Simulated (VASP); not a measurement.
# AlAu2 (P4/nmm) in VASP: relaxation of cell and atoms with PBE

Aim: the relaxation of cell and atoms of AlAu2 with PBE.

All numbers are computed with VASP 6.6.1; they aren't measurements. Logs are shortened: lines on timing, memory, paths and dates and some standing lists are left out, and cuts for length are marked.

## Step 1: The cell of the first run

It takes space group P4/nmm (No. 129, tetragonal). Conventional cell: a = 3.965 Å, b = 3.965 Å, c = 6.050 Å, α = 90.00°, β = 90.00°, γ = 90.00°. Within 3.5 Å of Al (site symmetry 4mm) lie 10 Au at 2.60 to 3.45 Å. Within 3.4 Å of Au (site symmetry -4m2) lie 8 Au at 2.57 to 2.80 Å and 4 Al at 2.69 Å. Au (site symmetry 4mm) has 4 Au at 2.57 Å and 6 Al at 2.60 to 3.45 Å within 3.5 Å.

## Step 2: Relaxation of cell and atoms, PBE

Input file INCAR:

```
PREC = Accurate ; ENCUT = 600
EDIFF = 1E-6 ; ISMEAR = 0
SIGMA = 0.1 ; LREAL = F
LASPH = T ; NELM = 80
ALGO = Fast ; ISIF = 3
LWAVE = F ; LCHARG = F
GGA = PE ; IBRION = 2
NSW = 90 ; EDIFFG = -0.04
```

Input file KPOINTS:

```
regular mesh
0
Gamma
  4 4 4
```

Input file POSCAR:

```
AlAu2
1.0
    3.9650086348      0.0000000000      0.0000000000
    0.0000000000      3.9650086348      0.0000000000
    0.0000000000      0.0000000000      6.0498165317
Al Au
2 4
Direct
    0.0000000000      0.5000000000      0.7000000000
    0.5000000000      0.0000000000      0.3000000000
    0.0000000000      0.0000000000      0.0000000000
    0.5000000000      0.5000000000      0.0000000000
    0.0000000000      0.5000000000      0.2700000000
    0.5000000000      0.0000000000      0.7300000000
```

Potentials or basis: VASP PAW PBE potentials, release 64 (Al, Au).

Launch:

```
> cat potpaw_PBE.64/Al/POTCAR potpaw_PBE.64/Au/POTCAR > POTCAR
> mpirun -np 1 vasp_std > vasp.out
```

OUTCAR:

```text
PREC = Accurate
   ENCUT = 600
   EDIFF = 1E-6
   ISMEAR = 0
   LREAL = F
   LASPH = T
   NELM = 80
   ISIF = 3
   GGA = PE
   IBRION = 2
   NSW = 90
   EDIFFG = -0.04

 ion  position               nearest neighbor table
   1  0.000  0.500  0.700-   5 2.60   4 2.69   3 2.69   3 2.69   4 2.69   6 2.81   6 2.81   6 2.81
                             6 2.81   5 3.45
   2  0.500  0.000  0.300-   6 2.60   4 2.69   3 2.69   4 2.69   3 2.69   5 2.81   5 2.81   5 2.81
                             5 2.81   6 3.45
   3  0.000  0.000  0.000-   5 2.57   6 2.57   5 2.57   6 2.57   1 2.69   1 2.69   2 2.69   2 2.69
                             4 2.80   4 2.80   4 2.80   4 2.80
   4  0.500  0.500  0.000-   5 2.57   6 2.57   6 2.57   5 2.57   2 2.69   1 2.69   1 2.69   2 2.69
                             3 2.80   3 2.80   3 2.80   3 2.80
   5  0.000  0.500  0.270-   3 2.57   4 2.57   3 2.57   4 2.57   1 2.60   2 2.81   2 2.81   2 2.81
                             2 2.81   1 3.45
   6  0.500  0.000  0.730-   3 2.57   4 2.57   4 2.57   3 2.57   2 2.60   1 2.81   1 2.81   1 2.81
                             1 2.81   2 3.45

  LATTYP: Found a simple tetragonal cell.
 ALAT       =     3.9650086348
 C/A-ratio  =     1.5258016032

  Lattice vectors:

 A1 = (   3.9650086348,   0.0000000000,   0.0000000000)
 A2 = (   0.0000000000,   3.9650086348,   0.0000000000)
 A3 = (   0.0000000000,   0.0000000000,   6.0498165317)

Analysis of symmetry for initial positions (statically):
=====================================================================
 Subroutine PRICEL returns:
 Original cell was already a primitive cell.

 Routine SETGRP: Setting up the symmetry group for a
 simple tetragonal supercell.

 Subroutine GETGRP returns: Found 16 space group operations
 (whereof  8 operations were pure point group operations)
 out of a pool of 16 trial point group operations.

The static configuration has the point symmetry D_2d.
 The point group associated with its full space group is D_4h.

Analysis of symmetry for dynamics (positions and initial velocities):
=====================================================================
 Subroutine PRICEL returns:
 Original cell was already a primitive cell.

 Routine SETGRP: Setting up the symmetry group for a
 simple tetragonal supercell.

 Subroutine GETGRP returns: Found 16 space group operations
 (whereof  8 operations were pure point group operations)
 out of a pool of 16 trial point group operations.

The dynamic configuration has the point symmetry D_2d.
 The point group associated with its full space group is D_4h.

 Subroutine INISYM returns: Found 16 space group operations
 (whereof  8 operations are pure point group operations),
 and found     1 'primitive' translations

----------------------------------------------------------------------------------------

[... 86 lines left out ...]
   ICHARG =      2    charge: 1-file 2-atom 10-const
   ISPIN  =      1    spin polarized calculation?
   LNONCOLLINEAR =      F non collinear calculations
   LSORBIT =      F    spin-orbit coupling
   LASPH  =      T    aspherical Exc in radial PAW
   ENCUT  =  600.0 eV  44.10 Ry    6.64 a.u.   7.92  7.92 12.08*2*pi/ulx,y,z
   NELM   =     80;   NELMIN=  2; NELMDL= -5     # of ELM steps
   EDIFF  = 0.1E-05   stopping-criterion for ELM
   LREAL  =      F    real-space projection
   EDIFFG = -.4E-01   stopping-criterion for IOM
   NSW    =     90    number of steps for IOM
   IBRION =      2    ionic relax: 0-MD 1-quasi-New 2-CG
   NFREE  =      1    steps in history (QN), initial steepest desc. (CG)
   ISIF   =      3    stress and relaxation
   ISYM   =      2    0-nonsym 1-usesym 2-fastsym
   POTIM  = 0.5000    time-step for ionic-motion
   TEBEG  =    0.0;   TEEND  =   0.0 temperature during run
   PSTRESS=    0.0 pullay stress
   NELECT =      50.0000    total number of electrons
   NUPDOWN=      -1.0000    fix difference up-down
   EMIN   =  10.00;   EMAX   =-10.00  energy-range for DOS
   EFERMI =   0.00;   METHOD = LEGACY
   ISMEAR =     0;   SIGMA  =   0.10  broadening in eV -4-tet -1-fermi 0-gaus
   EFERMI_NEDOS =   21; number of points for ismear=-14 and -15
   IALGO  =     68    algorithm
   IMIX   =      4    mixing-type and parameters
     AMIX     =   0.40;   BMIX     =  1.00
     AMIX_MAG =   1.60;   BMIX_MAG =  1.00
  volume/ion in A,a.u.               =      15.85       106.97
  Fermi-wavevector in a.u.,A,eV,Ry     =   1.321259  2.496818 23.752040  1.745726
  Thomas-Fermi vector in A             =   2.451026
   LORBIT       =      0    0 simple, 1 ext, 2 COOP (PROOUT), +10 PAW based schemes
   GGA     = PE    functional components
   LHFCALC =     F    Hartree Fock is set to
   AEXX    =    0.0000 exact exchange contribution
   IVDW    =     0    specifies the selected vdW correction
   LEPSILON=     F    determine dielectric tensor
   LRPA    =     F    only Hartree local field effects (RPA)
 conjugate gradient relaxation of ions
 non-spin polarized calculation
 RMM-DIIS sequential band-by-band and
 Gauss-broadening in eV      SIGMA  =   0.10
  energy-cutoff  :      600.00
  volume of cell :       95.11
 maximum number of plane-waves:      3200
 NGX is ok and might be reduce to    32
   NGX = 15   NGY = 15   NGZ = 25

--------------------------------------- Ionic step        1  -------------------------------------------

 number of electron      50.0000004 magnetization

 Free energy of the ion-electron system (eV)
  ---------------------------------------------------
  ext. energy  EPLUGINS =         0.00000000
  ---------------------------------------------------
  free energy    TOTEN  =       -18.92318288 eV

  energy without entropy =      -18.91122114  energy(sigma->0) =      -18.91720201

 E-fermi :  10.5640     XC(G=0): -12.0962

 val. band max:       10.4348238863   @ k =   0.5000   0.2500   0.2500
 cond. band min:      10.6213755911   @ k =   0.2500   0.2500   0.5000
 fundamental gap:      0.1865517048
 Fermi energy:        10.5639849607
[... 1306 lines left out ...]
  FREE ENERGIE OF THE ION-ELECTRON SYSTEM (eV)
  ---------------------------------------------------
  free  energy   TOTEN  =       -21.3087188055 eV

  energy  without entropy=      -21.2873151502  energy(sigma->0) =      -21.29801698

[... ionic steps 4 to 19 ...]

--------------------------------------- Ionic step       20  -------------------------------------------

 number of electron      50.0000006 magnetization

------------------------ aborting loop because EDIFF is reached ----------------------------------------
[... 75 lines left out ...]
--------------------------------------- Ionic step       22  -------------------------------------------

 number of electron      50.0000002 magnetization

 Free energy of the ion-electron system (eV)
  ---------------------------------------------------
  ext. energy  EPLUGINS =         0.00000000
  ---------------------------------------------------
  free energy    TOTEN  =       -21.80634900 eV

  energy without entropy =      -21.78898753  energy(sigma->0) =      -21.79766827

 E-fermi :   8.4127     XC(G=0): -11.4643

 val. band max:        8.3683286175   @ k =   0.5000   0.5000   0.0000
 cond. band min:       8.4689109587   @ k =   0.5000   0.2500   0.2500
 fundamental gap:      0.1005823412
 Fermi energy:         8.4126785688
[... 625 lines left out ...]
  FREE ENERGIE OF THE ION-ELECTRON SYSTEM (eV)
  ---------------------------------------------------
  free  energy   TOTEN  =       -21.8063489964 eV

  energy  without entropy=      -21.7889875341  energy(sigma->0) =      -21.79766827

 reached required accuracy - stopping structural energy minimisation
```

OSZICAR:

```text
N       E                     dE             d eps       ncg     rms          rms(c)
DAV:   1     0.326851201171E+03    0.32685E+03   -0.26847E+04  1088   0.176E+03
DAV:   2    -0.103616932738E+02   -0.33721E+03   -0.32300E+03  1194   0.344E+02
DAV:   3    -0.215430540615E+02   -0.11181E+02   -0.10990E+02  1264   0.589E+01
[... 229 lines left out ...]
RMM:   3    -0.218064347703E+02    0.15348E-03   -0.15740E-03  1082   0.208E-01    0.928E-02
RMM:   4    -0.218063472781E+02    0.87492E-04   -0.33548E-04  1087   0.914E-02    0.188E-02
RMM:   5    -0.218063488295E+02   -0.15514E-05   -0.51507E-05  1088   0.369E-02    0.118E-02
RMM:   6    -0.218063488500E+02   -0.20520E-07   -0.11575E-05  1007   0.161E-02    0.282E-03
RMM:   7    -0.218063489964E+02   -0.14634E-06   -0.27082E-06   673   0.771E-03
  22 F= -.21806349E+02 E0= -.21797668E+02  d E =-.372818E-03
```

CONTCAR:

```text
AlAu2
   1.00000000000000
     4.0583878137242522    0.0000000000000000    0.0000000000000000
    -0.0000000000000000    4.0583878137242522   -0.0000000000000000
    -0.0000000000000000    0.0000000000000000    6.5911446400961893
  Al              Au
     2     4
Direct
     0.0000000000000000    0.5000000000000000    0.7211918281960290
     0.5000000000000000    0.0000000000000000    0.2788081718039712
     0.0000000000000000    0.0000000000000000    0.0000000000000000
     0.5000000000000000    0.5000000000000000    0.0000000000000000
     0.0000000000000000    0.5000000000000000    0.3438972253574753
     0.5000000000000000    0.0000000000000000    0.6561027746425245

  0.00000000E+00  0.00000000E+00  0.00000000E+00
  0.00000000E+00  0.00000000E+00  0.00000000E+00
  0.00000000E+00  0.00000000E+00  0.00000000E+00
  0.00000000E+00  0.00000000E+00  0.00000000E+00
  0.00000000E+00  0.00000000E+00  0.00000000E+00
  0.00000000E+00  0.00000000E+00  0.00000000E+00
```

It took 18 min on 1 thread of AMD EPYC 7R43 (Zen 3), shared host; peak memory 0.2 GiB.

Results:

```yaml
Free_energy: -21.8063 eV
Relaxed_volume: 18.09 Å³/atom
Relaxed_cell: a = 4.058 Å, b = 4.058 Å, c = 6.591 Å, α = 90.00°, β = 90.00°, γ = 90.00°
Space_group_after_relaxing_to_0.1_Å: P4/nmm (No. 129)
Energy_gained_by_relaxing: 480.5 meV/atom
Ionic_steps: 22
Pressure_after_relaxing: -0.1 GPa
Largest_force_after_relaxing: 0.032 eV/Å
Band_gap_on_the_k_mesh: zero (bands 25 and 26 overlap by 3.93 eV)
```

Forces in eV/Å, atoms in the order of the input:
```
Al   0.000  0.000 -0.023
Al   0.000  0.000  0.023
Au   0.000  0.000  0.000
Au   0.000  0.000  0.000
Au   0.000  0.000 -0.032
Au   0.000  0.000  0.032
```

Step by step:
| step | energy change (eV) | largest force (eV/Å) | pressure (GPa) | volume (Å³) |
| --- | --- | --- | --- | --- |
| 1 | 0.0000 | 5.5601 | 35.51 | 95.11 |
| 2 | 0.0334 | 0.2639 | -13.90 | 152.13 |
| 3 | -2.3855 | 1.1180 | -4.13 | 116.82 |
| 4 | -2.4001 | 1.2556 | -2.88 | 115.39 |
| 5 | -2.4022 | 1.3480 | -2.05 | 114.49 |
| 6 | -2.5820 | 0.9634 | -0.81 | 111.84 |
| 7 | -2.7049 | 0.6932 | 2.37 | 107.60 |
| 8 | -2.7982 | 0.5386 | -0.16 | 108.91 |
| 9 | -2.8110 | 0.4524 | -1.39 | 109.61 |
| 10 | -2.8354 | 0.2617 | 0.19 | 107.78 |
| 11 | -2.8373 | 0.1883 | 0.87 | 107.10 |
| 12 | -2.8493 | 0.1928 | 0.29 | 107.52 |
| 13 | -2.8575 | 0.2455 | -0.51 | 108.22 |
| 14 | -2.8686 | 0.1709 | -0.21 | 108.00 |
| 15 | -2.8792 | 0.0257 | 0.42 | 107.61 |
| 16 | -2.8796 | 0.0129 | 0.61 | 107.50 |
| 17 | -2.8815 | 0.0527 | -0.16 | 108.34 |
| 18 | -2.8815 | 0.0479 | -0.10 | 108.27 |
| 19 | -2.8822 | 0.0556 | -0.04 | 108.28 |
| 20 | -2.8828 | 0.0657 | 0.08 | 108.29 |
| 21 | -2.8828 | 0.0680 | 0.12 | 108.30 |
| 22 | -2.8832 | 0.0322 | -0.12 | 108.56 |

Final structure:
```
CELL_PARAMETERS angstrom
4.05839 0.00000 0.00000
0.00000 4.05839 0.00000
0.00000 0.00000 6.59114
ATOMIC_POSITIONS crystal
Al 0.00000 0.50000 0.72119
Al 0.50000 0.00000 0.27881
Au 0.00000 0.00000 0.00000
Au 0.50000 0.50000 0.00000
Au 0.00000 0.50000 0.34390
Au 0.50000 0.00000 0.65610
```

Caveat: the k points lie up to 0.39 Å⁻¹ apart in the final cell, too coarse for converged energies and pressures of a metal; spin-orbit coupling is left out, which moves the levels of the heavy elements.

The gap in the log of VASP goes by the Fermi energy; the results here count the filled bands.